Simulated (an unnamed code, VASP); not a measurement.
# One calculation of InGaAs2, two programs

File INCAR:

```
SYSTEM = InGaAs2
ALGO = Normal ; EDIFF = 1E-6
ENCUT = 500 ; GGA = PS
GGA_COMPAT = .FALSE. ; ISIF = 2
ISMEAR = 0 ; LASPH = .TRUE.
LCHARG = .FALSE. ; LREAL = .FALSE.
LWAVE = .FALSE. ; NBANDS = 26
NELM = 120 ; PREC = Accurate
SIGMA = 0.15
```

Contents of KPOINTS:

```
k-points
0
G
  12 12 12
  0 0 0
```

The input POSCAR:

```
InGaAs2
1.0
    2.0247000000      1.1689610900      6.8085588006
   -2.0247000000      1.1689610900      6.8085588006
    0.0000000000     -2.3379221800      6.8085588006
In Ga As
1 1 2
Direct
    0.6243506465      0.6243506465      0.6243506465
    0.1249907377      0.1249907377      0.1249907377
    0.0052661235      0.0052661235      0.0052661235
    0.4953934923      0.4953934923      0.4953934923
```

Input for the unnamed code:

```yaml
crystal:
  lattice:
    - [2.0247, 1.16896109, 6.8085588006]
    - [-2.0247, 1.16896109, 6.8085588006]
    - [0.0, -2.33792218, 6.8085588006]
  atoms:
    - { symbol: In, position: [0.6243506465, 0.6243506465, 0.6243506465] }
    - { symbol: Ga, position: [0.1249907377, 0.1249907377, 0.1249907377] }
    - { symbol: As, position: [0.0052661235, 0.0052661235, 0.0052661235] }
    - { symbol: As, position: [0.4953934923, 0.4953934923, 0.4953934923] }
basis:
  ecutwfc: 420
kpoints:
  mp_grid: { grid: [12, 12, 12] }
hamiltonian:
  xc: pbesol
  pseudopotentials: { kind: paw, paw: { folder: soft_1 } }
scf:
  occupations: { method: gaussian, width: 0.15 }
output:
  forces: true
  stress: true
  eigenvalues: true
```

Alike in both runs: task single point; functional PBEsol; k mesh 12 × 12 × 12; occupations gaussian, width 0.15 eV; no spin polarisation.

|  | VASP | unnamed code |
| --- | --- | --- |
| version | VASP 6.6.1 | unnamed code |
| potentials or method | VASP PAW PBE potentials, release 64 (In_d, Ga_d, As) | scalar-relativistic, plane waves, PAW |
| plane-wave cutoff (eV) | 500 | 420 |
| valence electrons in the cell | 36 | 56 |

```tsv
	VASP	unnamed code	unnamed code less VASP
gap on the k mesh at the Fermi level (eV)	none	none	-
pressure (GPa)	3.6	3.5	-0.12
traceless stress, the component that is largest in VASP (GPa)	-2.42	-2.41	+0.014
rms of the force components (eV/Å)	0.159	0.158	-0.0009
```

VASP's potentials were made for PBE, not for PBEsol, and the unnamed code warns of the same on its side. Atom by atom the forces differ by 0.001 eV/Å (rms over components). A gap of «none» marks a metal or a gap that the smearing closes. VASP's potentials hold 36 valence electrons a cell and the unnamed code's 56, so a difference there can come from the potentials and not from the codes.

Time and hardware:

|  | unnamed code | VASP |
| --- | --- | --- |
| wall time | 54 s | not given |
| run on | 2 threads | 1 core |
| processor | Arm Neoverse N1 | virtual AMD Turin |
| launch command | `dft run input.yaml --threads 2 --pin off --max-ram 4096MiB --backend cpu --events-out ev --progress --plain --runs-dir out` | `mpirun -np 1 vasp_std > vasp.out` |

Each run was timed once on a shared host, so it is rough. A time includes anything else that the run computed. The unnamed code was a development build.
